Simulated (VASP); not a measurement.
Hg3H2: single point with PBE

Hg3H2:

```
Hg H
1.0
     3.64724   -0.07491   -0.43739
    -1.68658    3.24019    0.41095
    -1.91903   -0.94401   11.34277
Hg H
3 2
Direct
  0.54972 0.81881 0.37038
  0.44996 0.18106 0.62957
  0.00010 0.00021 0.00002
  0.05664 0.82418 0.88329
  0.94358 0.17632 0.11674
```

```
Program             : VASP 6.6.1
Task                : single point
Functional          : PBE
Potentials or basis : VASP PAW PBE potentials, release 64 (Hg, H)
Cutoff              : 500 eV
k mesh              : 8 × 8 × 2
Occupations         : gaussian, width 0.02 eV
Spin                : no spin polarisation
```

```
Pressure               : 0.1 GPa
Largest force          : 0.102 eV/Å
Band gap on the k mesh : 1.67 eV (least direct gap 2.02 eV)
```

Forces on the atoms (eV/Å):
```
Hg  -0.001  0.000 -0.005
Hg   0.001  0.000  0.005
Hg   0.000  0.000  0.000
H    0.044 -0.029 -0.088
H   -0.044  0.028  0.088
```

Stress tensor (GPa, compression positive):
```
 0.03 -0.06 -0.15
-0.06 -0.02  0.10
-0.15  0.10  0.28
```

Levels at points of the mesh, in eV from the valence-band top:
| k point | band 16 | band 17 | band 18 | band 19 | band 20 | band 21 | band 22 | band 23 |
| --- | --- | --- | --- | --- | --- | --- | --- | --- |
| (0.00, 0.00, 0.00) | -4.36 | -4.36 | -3.22 | -1.46 | 2.25 | 6.40 | 6.90 | 8.68 |
| (0.50, 0.00, 0.00) | -2.97 | -2.14 | -0.93 | -0.29 | 1.83 | 2.00 | 2.86 | 5.10 |
| (0.00, 0.50, 0.00) | -2.97 | -2.14 | -0.92 | -0.35 | 1.67 | 2.45 | 2.55 | 5.58 |
| (0.50, 0.50, 0.00) | -2.69 | -2.66 | -0.87 | -0.16 | 2.04 | 2.77 | 3.36 | 3.67 |
| (0.00, 0.00, 0.50) | -4.36 | -4.36 | -2.48 | -2.24 | 2.91 | 5.13 | 7.61 | 8.56 |
| (0.50, 0.00, 0.50) | -2.97 | -2.14 | -0.91 | -0.35 | 1.68 | 2.44 | 2.55 | 5.55 |
| (0.00, 0.50, 0.50) | -2.98 | -2.15 | -0.94 | -0.30 | 1.83 | 2.00 | 2.86 | 5.08 |
| (0.50, 0.50, 0.50) | -2.69 | -2.66 | -0.80 | -0.18 | 1.90 | 2.33 | 3.94 | 4.13 |

Wall time 5.4 min on 1 thread of AMD EPYC 9755 128-Core Processor (shared host), peak memory 0.31 GiB.

Caveat: spin-orbit coupling is left out, which moves the levels of the heavy elements. A k mesh can miss the band edges.
